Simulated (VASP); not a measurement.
# KI2 (Pn-3m) in VASP: single point with PBE

Aim: the single point of KI2 with PBE.

Everything below comes from runs of VASP 6.6.1. Logs are shortened: lines on timing, memory, paths and dates and some standing lists are left out, and cuts for length are marked.

## 1. The cell of the first run

It takes space group Pn-3m (No. 224, cubic). Conventional cell: a = 7.877 Å, b = 7.877 Å, c = 7.877 Å, α = 90.00°, β = 90.00°, γ = 90.00°. K (site symmetry -43m) has 4 I at 3.41 Å within 4.5 Å. I (site symmetry -3m) has 2 K at 3.41 Å within 4.5 Å.

## 2. Single point, PBE

Contents of INCAR:

```
ALGO = Normal ; EDIFF = 1E-6
ENCUT = 500 ; GGA = PE
GGA_COMPAT = F ; ISIF = 2
ISMEAR = 0 ; LASPH = T
LCHARG = F ; LREAL = F
LWAVE = F ; NBANDS = 32
NELM = 120 ; PREC = Accurate
SIGMA = 0.1
```

Contents of KPOINTS:

```
k-points
0
Gamma
  6 6 6
```

Contents of POSCAR:

```
KI2
1.0
    7.8767689079      0.0000000000      0.0000000000
    0.0000000000      7.8767689079      0.0000000000
    0.0000000000      0.0000000000      7.8767689079
K I
2 4
Direct
    0.0000000000      0.0000000000      0.0000000000
    0.5000000000      0.5000000000      0.5000000000
    0.2500000000      0.2500000000      0.2500000000
    0.7500000000      0.7500000000      0.2500000000
    0.7500000000      0.2500000000      0.7500000000
    0.2500000000      0.7500000000      0.7500000000
```

Potentials or basis: VASP PAW PBE potentials, release 64 (K_sv, I).

Command:

```console
$ cat potpaw_PBE.64/K_sv/POTCAR potpaw_PBE.64/I/POTCAR > POTCAR
$ mpirun -np 1 vasp_std > vasp.out
```

OUTCAR:

```text
EDIFF = 1E-6
   ENCUT = 500
   GGA = PE
   ISIF = 2
   ISMEAR = 0
   LASPH = T
   LREAL = F
   NELM = 120
   PREC = Accurate

 ion  position               nearest neighbor table
   1  0.000  0.000  0.000-   3 3.41   4 3.41   5 3.41   6 3.41
   2  0.500  0.500  0.500-   3 3.41   4 3.41   5 3.41   6 3.41
   3  0.250  0.250  0.250-   1 3.41   2 3.41
   4  0.750  0.750  0.250-   1 3.41   2 3.41
   5  0.750  0.250  0.750-   1 3.41   2 3.41
   6  0.250  0.750  0.750-   1 3.41   2 3.41

  LATTYP: Found a simple cubic cell.
 ALAT       =     7.8767689079

  Lattice vectors:

 A1 = (   7.8767689079,   0.0000000000,   0.0000000000)
 A2 = (   0.0000000000,   7.8767689079,   0.0000000000)
 A3 = (   0.0000000000,   0.0000000000,   7.8767689079)

Analysis of symmetry for initial positions (statically):
=====================================================================
 Subroutine PRICEL returns:
 Original cell was already a primitive cell.

 Routine SETGRP: Setting up the symmetry group for a
 simple cubic supercell.

 Subroutine GETGRP returns: Found 48 space group operations
 (whereof 24 operations were pure point group operations)
 out of a pool of 48 trial point group operations.

The static configuration has the point symmetry T_d .
 The point group associated with its full space group is O_h .

Analysis of symmetry for dynamics (positions and initial velocities):
=====================================================================
 Subroutine PRICEL returns:
 Original cell was already a primitive cell.

 Routine SETGRP: Setting up the symmetry group for a
 simple cubic supercell.

 Subroutine GETGRP returns: Found 48 space group operations
 (whereof 24 operations were pure point group operations)
 out of a pool of 48 trial point group operations.

The dynamic configuration has the point symmetry T_d .
 The point group associated with its full space group is O_h .

 Subroutine INISYM returns: Found 48 space group operations
 (whereof 24 operations are pure point group operations),
 and found     1 'primitive' translations

----------------------------------------------------------------------------------------

                                     Primitive cell

  volume of cell :     488.7022

  direct lattice vectors                    reciprocal lattice vectors
     7.876768908  0.000000000  0.000000000     0.126955610  0.000000000  0.000000000
     0.000000000  7.876768908  0.000000000     0.000000000  0.126955610  0.000000000
     0.000000000  0.000000000  7.876768908     0.000000000  0.000000000  0.126955610

  length of vectors
     7.876768908  7.876768908  7.876768908     0.126955610  0.126955610  0.126955610

  position of ions in fractional coordinates (direct lattice)
     0.000000000  0.000000000  0.000000000
     0.500000000  0.500000000  0.500000000
     0.250000000  0.250000000  0.250000000
     0.750000000  0.750000000  0.250000000
     0.750000000  0.250000000  0.750000000
     0.250000000  0.750000000  0.750000000

  ion indices of the primitive-cell ions
   primitive index   ion index
                 1           1
                 2           2
                 3           3
                 4           4
                 5           5
                 6           6

----------------------------------------------------------------------------------------

 KPOINTS: k-points

Automatic generation of k-mesh.
 Grid dimensions read from file:
 generate k-points for:    6    6    6

 Generating k-lattice:

  Cartesian coordinates                     Fractional coordinates (reciprocal lattice)
     0.021159268  0.000000000  0.000000000     0.166666667  0.000000000  0.000000000
     0.000000000  0.021159268  0.000000000     0.000000000  0.166666667  0.000000000
     0.000000000  0.000000000  0.021159268     0.000000000  0.000000000  0.166666667

  Length of vectors
     0.021159268  0.021159268  0.021159268

  Shift w.r.t. Gamma in fractional coordinates (k-lattice)
     0.000000000  0.000000000  0.000000000

 Subroutine IBZKPT returns following result:
 ===========================================

 Found     20 irreducible k-points:

 Following reciprocal coordinates:
            Coordinates               Weight
  0.000000  0.000000  0.000000      1.000000
  0.166667  0.000000  0.000000      6.000000
  0.333333  0.000000  0.000000      6.000000
  0.500000  0.000000  0.000000      3.000000
  0.166667  0.166667  0.000000     12.000000
  0.333333  0.166667  0.000000     24.000000
[... 12 lines left out ...]
  0.500000  0.500000  0.333333      6.000000
  0.500000  0.500000  0.500000      1.000000
   k-points           NKPTS =     20   k-points in BZ     NKDIM =     20   number of bands    NBANDS=     32
   number of dos      NEDOS =    301   number of ions     NIONS =      6
   total plane-waves  NPLWV = 216000
   dimension x,y,z NGX =    60 NGY =   60 NGZ =   60
   dimension x,y,z NGXF=   120 NGYF=  120 NGZF=  120
   ions per type =               2   4
   NGX,Y,Z   is equivalent  to a cutoff of  12.66, 12.66, 12.66 a.u.
   NGXF,Y,Z  is equivalent  to a cutoff of  25.33, 25.33, 25.33 a.u.
 SYSTEM =  unknown system
   PREC   = accura    normal or accurate (medium, high low for compatibility)
   ISTART =      0    job   : 0-new  1-cont  2-samecut
   ICHARG =      2    charge: 1-file 2-atom 10-const
   ISPIN  =      1    spin polarized calculation?
   LNONCOLLINEAR =      F non collinear calculations
   LSORBIT =      F    spin-orbit coupling
   LASPH  =      T    aspherical Exc in radial PAW
   ENCUT  =  500.0 eV  36.75 Ry    6.06 a.u.  14.36 14.36 14.36*2*pi/ulx,y,z
   NELM   =    120;   NELMIN=  2; NELMDL= -5     # of ELM steps
   EDIFF  = 0.1E-05   stopping-criterion for ELM
   LREAL  =      F    real-space projection
   EDIFFG = 0.1E-04   stopping-criterion for IOM
   NSW    =      0    number of steps for IOM
   IBRION =     -1    ionic relax: 0-MD 1-quasi-New 2-CG
   NFREE  =      0    steps in history (QN), initial steepest desc. (CG)
   ISIF   =      2    stress and relaxation
   ISYM   =      2    0-nonsym 1-usesym 2-fastsym
   POTIM  = 0.5000    time-step for ionic-motion
   TEBEG  =    0.0;   TEEND  =   0.0 temperature during run
   PSTRESS=    0.0 pullay stress
   NELECT =      46.0000    total number of electrons
   NUPDOWN=      -1.0000    fix difference up-down
   EMIN   =  10.00;   EMAX   =-10.00  energy-range for DOS
   EFERMI =   0.00;   METHOD = LEGACY
   ISMEAR =     0;   SIGMA  =   0.10  broadening in eV -4-tet -1-fermi 0-gaus
   EFERMI_NEDOS =   21; number of points for ismear=-14 and -15
   IALGO  =     38    algorithm
   IMIX   =      4    mixing-type and parameters
     AMIX     =   0.40;   BMIX     =  1.00
     AMIX_MAG =   1.60;   BMIX_MAG =  1.00
  volume/ion in A,a.u.               =      81.45       549.65
  Fermi-wavevector in a.u.,A,eV,Ry     =   0.744697  1.407272  7.545423  0.554573
  Thomas-Fermi vector in A             =   1.840109
   LORBIT       =      0    0 simple, 1 ext, 2 COOP (PROOUT), +10 PAW based schemes
   GGA     = PE    functional components
   LHFCALC =     F    Hartree Fock is set to
   AEXX    =    0.0000 exact exchange contribution
   IVDW    =     0    specifies the selected vdW correction
   LEPSILON=     F    determine dielectric tensor
   LRPA    =     F    only Hartree local field effects (RPA)
 non-spin polarized calculation
 Gauss-broadening in eV      SIGMA  =   0.10
  energy-cutoff  :      500.00
  volume of cell :      488.70
 maximum number of plane-waves:     12533
 NGX is ok and might be reduce to    60

 number of electron      45.9999989 magnetization

 Free energy of the ion-electron system (eV)
  ---------------------------------------------------
  ext. energy  EPLUGINS =         0.00000000
  ---------------------------------------------------
  free energy    TOTEN  =       -11.36451701 eV

  energy without entropy =      -11.19135711  energy(sigma->0) =      -11.27793706

 E-fermi :  -2.9575     XC(G=0):  -5.1240

 val. band max:       -2.9612251127   @ k =   0.5000   0.5000   0.5000
 cond. band min:       1.4690020137   @ k =   0.0000   0.0000   0.0000
 fundamental gap:      4.4302271264
 Fermi energy:        -2.9575357963

 k-point     1 :       0.0000    0.0000    0.0000
  band No.  band energies     occupation
      1     -31.5179      2.00000
      2     -31.5178      2.00000
      3     -15.0551      2.00000
      4     -15.0551      2.00000
      5     -15.0551      2.00000
      6     -15.0217      2.00000
[... 24 lines left out ...]
     31       4.1708      0.00000
     32       4.9680      0.00000

 k-point     2 :       0.1667    0.0000    0.0000
  band No.  band energies     occupation
      1     -31.5178      2.00000
      2     -31.5178      2.00000
      3     -15.0551      2.00000
      4     -15.0551      2.00000
      5     -15.0530      2.00000
      6     -15.0240      2.00000
[... 24 lines left out ...]
     31       4.2034      0.00000
     32       4.5962      0.00000

 k-point     3 :       0.3333    0.0000    0.0000
  band No.  band energies     occupation
      1     -31.5178      2.00000
      2     -31.5178      2.00000
      3     -15.0551      2.00000
      4     -15.0551      2.00000
      5     -15.0471      2.00000
      6     -15.0304      2.00000
[... 24 lines left out ...]
     31       4.1033      0.00000
     32       4.2933      0.00000

 k-point     4 :       0.5000    0.0000    0.0000
  band No.  band energies     occupation
      1     -31.5178      2.00000
      2     -31.5178      2.00000
      3     -15.0551      2.00000
      4     -15.0551      2.00000
      5     -15.0389      2.00000
      6     -15.0389      2.00000
[... 514 lines left out ...]
     31       4.0637      0.00000
     32       4.1369      0.00000

 k-point    19 :       0.5000    0.5000    0.3333
  band No.  band energies     occupation
      1     -31.5178      2.00000
      2     -31.5178      2.00000
      3     -15.0553      2.00000
      4     -15.0553      2.00000
      5     -15.0530      2.00000
      6     -15.0241      2.00000
[... 24 lines left out ...]
     31       4.0537      0.00000
     32       4.1442      0.00000

 k-point    20 :       0.5000    0.5000    0.5000
  band No.  band energies     occupation
      1     -31.5178      2.00000
      2     -31.5178      2.00000
      3     -15.0552      2.00000
      4     -15.0552      2.00000
      5     -15.0552      2.00000
      6     -15.0218      2.00000
[... 24 lines left out ...]
     31       4.1627      0.00000
     32       4.1629      0.00000

------------------------ aborting loop because EDIFF is reached ----------------------------------------

  FORCE on cell =-STRESS in cart. coord.  units (eV):
  Direction    XX          YY          ZZ          XY          YZ          ZX
  --------------------------------------------------------------------------------------
  -------------------------------------------------------------------------------------
  Total        0.1290606      0.1290606      0.1290606     -0.0000000     -0.0000000     -0.0000000
  in kB        0.4231165      0.4231165      0.4231165     -0.0000000     -0.0000000     -0.0000000
  external PRESSURE =       0.4231165 kB  Pullay stress =       0.0000000 kB

 VOLUME and BASIS-vectors are now :
 -----------------------------------------------------------------------------
  energy-cutoff  :      500.00
  volume of cell :      488.70
      direct lattice vectors                 reciprocal lattice vectors
     7.876768908  0.000000000  0.000000000     0.126955610  0.000000000  0.000000000
     0.000000000  7.876768908  0.000000000     0.000000000  0.126955610  0.000000000
     0.000000000  0.000000000  7.876768908     0.000000000  0.000000000  0.126955610

 POSITION                                       TOTAL-FORCE (eV/Angst)
 -----------------------------------------------------------------------------------
      0.00000      0.00000      0.00000        -0.000000     -0.000000     -0.000000
      3.93838      3.93838      3.93838        -0.000000      0.000000      0.000000
      1.96919      1.96919      1.96919        -0.000000      0.000000     -0.000000
      5.90758      5.90758      1.96919         0.000000     -0.000000      0.000000
      5.90758      1.96919      5.90758         0.000000     -0.000000     -0.000000
      1.96919      5.90758      5.90758        -0.000000      0.000000      0.000000
 -----------------------------------------------------------------------------------
    total drift:                               -0.000000      0.000000     -0.000000

  FREE ENERGIE OF THE ION-ELECTRON SYSTEM (eV)
  ---------------------------------------------------
  free  energy   TOTEN  =       -11.3645170057 eV

  energy  without entropy=      -11.1913571139  energy(sigma->0) =      -11.27793706
```

Wall time 4.6 min (1 thread of Intel Xeon (Emerald Rapids), shared host); peak memory 0.64 GiB.

What came out:

```yaml
Free_energy: -11.3645 eV
Pressure: 0.0 GPa
Band_gap_on_the_k_mesh: zero (bands 23 and 24 overlap by 0.04 eV)
```

Caveat: spin-orbit coupling is left out, which moves the levels of the heavy elements.

The gap in the log of VASP goes by the Fermi energy; the results here count the filled bands.